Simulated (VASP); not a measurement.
# NiSe2 (Fm-3m) in VASP: single point with LDA+U

Aim: the single point of NiSe2 with LDA+U.

All numbers are computed with VASP 6.6.1; they aren't measurements. Logs are shortened: lines on timing, memory, paths and dates and some standing lists are left out, and cuts for length are marked.

## Step 1: The cell of the first run

It takes space group Fm-3m (No. 225, cubic). Conventional cell: a = 5.896 Å, b = 5.896 Å, c = 5.896 Å, α = 90.00°, β = 90.00°, γ = 90.00°. Within 3.4 Å of Ni (site symmetry m-3m) lie 8 Se at 2.55 Å. Within 3.4 Å of Se (site symmetry -43m) lie 4 Ni at 2.55 Å and 6 Se at 2.95 Å.

## Step 2: Single point, LDA+U

INCAR

```
SYSTEM = NiSe2
  PREC = Accurate
  ENCUT = 600
  EDIFF = 1E-6
  ISMEAR = 0
  SIGMA = 0.05
  LREAL = .FALSE.
  LASPH = .TRUE.
  NELM = 200
  ALGO = Normal
  ISIF = 2
  LWAVE = .FALSE.
  LCHARG = .FALSE.
  LMAXMIX = 4
  LDAU = .TRUE.
  LDAUTYPE = 2
  LDAUL = 2 -1
  LDAUU = 5 0
  LDAUJ = 0 0
  LDAUPRINT = 1
  NBANDS = 18
  GGA_COMPAT = .FALSE.
```

KPOINTS

```
regular mesh
0
G
  6 6 6
  0 0 0
```

POSCAR

```
NiSe2
1.0
    0.0000000000      2.9480161900      2.9480161900
    2.9480161900      0.0000000000      2.9480161900
    2.9480161900      2.9480161900      0.0000000000
Ni Se
1 2
Direct
    0.0000000000      0.0000000000      0.0000000000
    0.2500000000      0.2500000000      0.2500000000
    0.7500000000      0.7500000000      0.7500000000
```

Potentials or basis: VASP PAW LDA potentials, release 64 (Ni, Se).

Run with:

```
$ cat potpaw_LDA.64/Ni/POTCAR potpaw_LDA.64/Se/POTCAR > POTCAR
$ mpirun -np 1 vasp_std > vasp.out
```

OUTCAR:

```text
SYSTEM = NiSe2
   PREC = Accurate
   ENCUT = 600
   EDIFF = 1E-6
   ISMEAR = 0
   LREAL = .FALSE.
   LASPH = .TRUE.
   NELM = 200
   ISIF = 2

 ion  position               nearest neighbor table
   1  0.000  0.000  0.000-   3 2.55   3 2.55   3 2.55   2 2.55   2 2.55   2 2.55   3 2.55   2 2.55

   2  0.250  0.250  0.250-   1 2.55   1 2.55   1 2.55   1 2.55
   3  0.750  0.750  0.750-   1 2.55   1 2.55   1 2.55   1 2.55

  LATTYP: Found a face centered cubic cell.
 ALAT       =     5.8960323800

  Lattice vectors:

 A1 = (   0.0000000000,   2.9480161900,   2.9480161900)
 A2 = (   2.9480161900,   0.0000000000,   2.9480161900)
 A3 = (   2.9480161900,   2.9480161900,   0.0000000000)

Analysis of symmetry for initial positions (statically):
=====================================================================
 Subroutine PRICEL returns:
 Original cell was already a primitive cell.

 Routine SETGRP: Setting up the symmetry group for a
 face centered cubic supercell.

 Subroutine GETGRP returns: Found 48 space group operations
 (whereof 48 operations were pure point group operations)
 out of a pool of 48 trial point group operations.

The static configuration has the point symmetry O_h .

Analysis of symmetry for dynamics (positions and initial velocities):
=====================================================================
 Subroutine PRICEL returns:
 Original cell was already a primitive cell.

 Routine SETGRP: Setting up the symmetry group for a
 face centered cubic supercell.

 Subroutine GETGRP returns: Found 48 space group operations
 (whereof 48 operations were pure point group operations)
 out of a pool of 48 trial point group operations.

The dynamic configuration has the point symmetry O_h .

 Subroutine INISYM returns: Found 48 space group operations
 (whereof 48 operations are pure point group operations),
 and found     1 'primitive' translations

----------------------------------------------------------------------------------------

                                     Primitive cell

  volume of cell :      51.2412

  direct lattice vectors                    reciprocal lattice vectors
     0.000000000  2.948016190  2.948016190    -0.169605581  0.169605581  0.169605581
     2.948016190  0.000000000  2.948016190     0.169605581 -0.169605581  0.169605581
     2.948016190  2.948016190  0.000000000     0.169605581  0.169605581 -0.169605581

  length of vectors
     4.169124478  4.169124478  4.169124478     0.293765484  0.293765484  0.293765484

  position of ions in fractional coordinates (direct lattice)
     0.000000000  0.000000000  0.000000000
     0.250000000  0.250000000  0.250000000
     0.750000000  0.750000000  0.750000000

  ion indices of the primitive-cell ions
   primitive index   ion index
                 1           1
                 2           2
                 3           3

----------------------------------------------------------------------------------------

 KPOINTS: regular mesh

Automatic generation of k-mesh.
 Grid dimensions read from file:
 generate k-points for:    6    6    6

 Generating k-lattice:

  Cartesian coordinates                     Fractional coordinates (reciprocal lattice)
    -0.028267597  0.028267597  0.028267597     0.166666667  0.000000000  0.000000000
     0.028267597 -0.028267597  0.028267597     0.000000000  0.166666667  0.000000000
     0.028267597  0.028267597 -0.028267597     0.000000000  0.000000000  0.166666667

  Length of vectors
[... 30 lines left out ...]
   total plane-waves  NPLWV =  46656
   dimension x,y,z NGX =    36 NGY =   36 NGZ =   36
   dimension x,y,z NGXF=    72 NGYF=   72 NGZF=   72
   ions per type =               1   2
   NGX,Y,Z   is equivalent  to a cutoff of  14.36, 14.36, 14.36 a.u.
   NGXF,Y,Z  is equivalent  to a cutoff of  28.71, 28.71, 28.71 a.u.
 SYSTEM =  NiSe2
   PREC   = accura    normal or accurate (medium, high low for compatibility)
   ISTART =      0    job   : 0-new  1-cont  2-samecut
   ICHARG =      2    charge: 1-file 2-atom 10-const
   ISPIN  =      1    spin polarized calculation?
   LNONCOLLINEAR =      F non collinear calculations
   LSORBIT =      F    spin-orbit coupling
   LASPH  =      T    aspherical Exc in radial PAW
   ENCUT  =  600.0 eV  44.10 Ry    6.64 a.u.   8.33  8.33  8.33*2*pi/ulx,y,z
   NELM   =    200;   NELMIN=  2; NELMDL= -5     # of ELM steps
   EDIFF  = 0.1E-05   stopping-criterion for ELM
   LREAL  =      F    real-space projection
   EDIFFG = 0.1E-04   stopping-criterion for IOM
   NSW    =      0    number of steps for IOM
   IBRION =     -1    ionic relax: 0-MD 1-quasi-New 2-CG
   NFREE  =      0    steps in history (QN), initial steepest desc. (CG)
   ISIF   =      2    stress and relaxation
   ISYM   =      2    0-nonsym 1-usesym 2-fastsym
   POTIM  = 0.5000    time-step for ionic-motion
   TEBEG  =    0.0;   TEEND  =   0.0 temperature during run
   PSTRESS=    0.0 pullay stress
   NELECT =      22.0000    total number of electrons
   NUPDOWN=      -1.0000    fix difference up-down
   EMIN   =  10.00;   EMAX   =-10.00  energy-range for DOS
   EFERMI =   0.00;   METHOD = LEGACY
   ISMEAR =     0;   SIGMA  =   0.05  broadening in eV -4-tet -1-fermi 0-gaus
   EFERMI_NEDOS =   21; number of points for ismear=-14 and -15
   IALGO  =     38    algorithm
   IMIX   =      4    mixing-type and parameters
     AMIX     =   0.40;   BMIX     =  1.00
     AMIX_MAG =   1.60;   BMIX_MAG =  1.00
  volume/ion in A,a.u.               =      17.08       115.26
  Fermi-wavevector in a.u.,A,eV,Ry     =   1.235025  2.333859 20.752797  1.525288
  Thomas-Fermi vector in A             =   2.369692
   LORBIT       =      0    0 simple, 1 ext, 2 COOP (PROOUT), +10 PAW based schemes
 LDA+U is selected, type is set to LDAUTYPE =  2
   angular momentum for each species LDAUL =     2   -1
   U (eV)           for each species LDAUU =   5.0  0.0
   J (eV)           for each species LDAUJ =   0.0  0.0
   GGA     = CA    functional components
   LHFCALC =     F    Hartree Fock is set to
   AEXX    =    0.0000 exact exchange contribution
   IVDW    =     0    specifies the selected vdW correction
   LEPSILON=     F    determine dielectric tensor
   LRPA    =     F    only Hartree local field effects (RPA)
 non-spin polarized calculation
 Gauss-broadening in eV      SIGMA  =   0.05
  energy-cutoff  :      600.00
  volume of cell :       51.24
 maximum number of plane-waves:      1724
 NGX is ok and might be reduce to    36

atom =   1  type =  1  l = 2

 onsite density matrix

spin component  1

  0.8399  0.0000  0.0000  0.0000  0.0000
  0.0000  0.8399 -0.0000  0.0000  0.0000
  0.0000 -0.0000  0.9272  0.0000  0.0000
  0.0000  0.0000  0.0000  0.8399 -0.0000
  0.0000  0.0000  0.0000 -0.0000  0.9272

spin component  2

  0.8399  0.0000  0.0000  0.0000  0.0000
  0.0000  0.8399 -0.0000  0.0000  0.0000
  0.0000 -0.0000  0.9272  0.0000  0.0000
  0.0000  0.0000  0.0000  0.8399 -0.0000
  0.0000  0.0000  0.0000 -0.0000  0.9272

 occupancies and eigenvectors

  o =  0.8399  v =  1.0000  0.0000  0.0000  0.0000  0.0000  0.0000  0.0000  0.0000  0.0000  0.0000      0.0000  0.0000  0.0000  0.0000  0.0000  0.0000  0.0000  0.0000  0.0000  0.0000
  o =  0.8399  v =  0.0000  0.0000  0.0000  0.0000  0.0000  1.0000  0.0000  0.0000  0.0000  0.0000      0.0000  0.0000  0.0000  0.0000  0.0000  0.0000  0.0000  0.0000  0.0000  0.0000
  o =  0.8399  v =  0.0000  0.0854 -0.0000  0.9963 -0.0000  0.0000  0.0000  0.0000  0.0000  0.0000      0.0000  0.0000  0.0000  0.0000  0.0000  0.0000  0.0000  0.0000  0.0000  0.0000
  o =  0.8399  v =  0.0000  0.0000  0.0000  0.0000  0.0000  0.0000  0.0854 -0.0000  0.9963 -0.0000      0.0000  0.0000  0.0000  0.0000  0.0000  0.0000  0.0000  0.0000  0.0000  0.0000
  o =  0.8399  v =  0.0000  0.9963  0.0000 -0.0854  0.0000  0.0000  0.0000  0.0000  0.0000  0.0000      0.0000  0.0000  0.0000  0.0000  0.0000  0.0000  0.0000  0.0000  0.0000  0.0000
  o =  0.8399  v =  0.0000  0.0000  0.0000  0.0000  0.0000  0.0000  0.9963  0.0000 -0.0854  0.0000      0.0000  0.0000  0.0000  0.0000  0.0000  0.0000  0.0000  0.0000  0.0000  0.0000
  o =  0.9272  v =  0.0000 -0.0000 -1.0000 -0.0000 -0.0006  0.0000  0.0000  0.0000  0.0000  0.0000      0.0000  0.0000  0.0000  0.0000  0.0000  0.0000  0.0000  0.0000  0.0000  0.0000
  o =  0.9272  v =  0.0000  0.0000  0.0000  0.0000  0.0000  0.0000 -0.0000 -1.0000 -0.0000 -0.0006      0.0000  0.0000  0.0000  0.0000  0.0000  0.0000  0.0000  0.0000  0.0000  0.0000
  o =  0.9272  v =  0.0000  0.0000  0.0000  0.0000  0.0000  0.0000 -0.0000 -0.0006  0.0000  1.0000      0.0000  0.0000  0.0000  0.0000  0.0000  0.0000  0.0000  0.0000  0.0000  0.0000
  o =  0.9272  v =  0.0000 -0.0000 -0.0006  0.0000  1.0000  0.0000  0.0000  0.0000  0.0000  0.0000      0.0000  0.0000  0.0000  0.0000  0.0000  0.0000  0.0000  0.0000  0.0000  0.0000

 number of electron      21.9999993 magnetization

 Free energy of the ion-electron system (eV)
  ---------------------------------------------------
  ext. energy  EPLUGINS =         0.00000000
  ---------------------------------------------------
  free energy    TOTEN  =       -11.95071490 eV

  energy without entropy =      -11.94527558  energy(sigma->0) =      -11.94799524

 E-fermi :   6.8066     XC(G=0): -11.2231

 val. band max:        6.7962355843   @ k =  -0.3333   0.5000   0.1667
 cond. band min:       6.8288046972   @ k =  -0.3333   0.1667   0.0000
 fundamental gap:      0.0325691129
 Fermi energy:         6.8066290948

 k-point     1 :       0.0000    0.0000    0.0000
  band No.  band energies     occupation
      1      -9.5729      2.00000
      2      -4.2912      2.00000
      3       1.2383      2.00000
      4       1.2383      2.00000
      5       1.2383      2.00000
      6       3.9167      2.00000
[... 313 lines left out ...]
      5       2.0165      2.00000
      6       3.4741      2.00000
[... 10 lines left out ...]
     17      16.6965      0.00000
     18      18.2363      0.00000

------------------------ aborting loop because EDIFF is reached ----------------------------------------

  FORCE on cell =-STRESS in cart. coord.  units (eV):
  Direction    XX          YY          ZZ          XY          YZ          ZX
  --------------------------------------------------------------------------------------
  -------------------------------------------------------------------------------------
  Total       -1.2027411     -1.2027411     -1.2027411      0.0000000      0.0000000      0.0000000
  in kB      -37.6065211    -37.6065211    -37.6065211      0.0000000      0.0000000      0.0000000
  external PRESSURE =     -37.6065211 kB  Pullay stress =       0.0000000 kB

 VOLUME and BASIS-vectors are now :
 -----------------------------------------------------------------------------
  energy-cutoff  :      600.00
  volume of cell :       51.24
      direct lattice vectors                 reciprocal lattice vectors
     0.000000000  2.948016190  2.948016190    -0.169605581  0.169605581  0.169605581
     2.948016190  0.000000000  2.948016190     0.169605581 -0.169605581  0.169605581
     2.948016190  2.948016190  0.000000000     0.169605581  0.169605581 -0.169605581

 POSITION                                       TOTAL-FORCE (eV/Angst)
 -----------------------------------------------------------------------------------
      0.00000      0.00000      0.00000        -0.000000      0.000000     -0.000000
      1.47401      1.47401      1.47401         0.000000      0.000000      0.000000
      4.42202      4.42202      4.42202        -0.000000     -0.000000     -0.000000
 -----------------------------------------------------------------------------------
    total drift:                               -0.000000      0.000000      0.000000

  FREE ENERGIE OF THE ION-ELECTRON SYSTEM (eV)
  ---------------------------------------------------
  free  energy   TOTEN  =       -11.9507148980 eV

  energy  without entropy=      -11.9452755778  energy(sigma->0) =      -11.94799524
```

Run time: 20 s. Hardware: 1 thread of Intel Xeon 8481C, shared host; peak memory 0.18 GiB.

What came out:

```yaml
Free_energy: -11.9507 eV
Pressure: -3.8 GPa
Band_gap_on_the_k_mesh: zero (bands 11 and 12 overlap by 2.12 eV)
```

Levels at points of the mesh, in eV from the Fermi level:
| k point | band 7 | band 8 | band 9 | band 10 | band 11 | band 12 | band 13 | band 14 | band 15 | band 16 |
| --- | --- | --- | --- | --- | --- | --- | --- | --- | --- | --- |
| (0.00, 0.00, 0.00) | -2.89 | -0.30 | -0.30 | -0.30 | -0.26 | -0.26 | -0.26 | 3.65 | 3.65 | 3.65 |
| (0.50, 0.00, 0.00) | -3.38 | -3.08 | -2.72 | -2.72 | -1.59 | -0.15 | -0.15 | 6.78 | 7.44 | 8.15 |
| (0.50, 0.50, 0.00) | -3.03 | -2.79 | -2.68 | -1.79 | 1.85 | 2.08 | 2.08 | 2.25 | 8.11 | 8.44 |

Eigenvalues of the final occupation matrices:
| site | spin | trace | eigenvalues |
| --- | --- | --- | --- |
| site 1 d | 1 | 4.37 | 0.84 0.84 0.84 0.93 0.93 |
| site 1 d | 2 | 4.37 | 0.84 0.84 0.84 0.93 0.93 |

Caveat: the cell stands under tension; the run has no spin polarisation; U without spin polarisation on a metal has little footing. Spin polarisation is off, so any magnetic state and its effect on volume and gap are missing.

The gap in the log of VASP goes by the Fermi energy; the results here count the filled bands.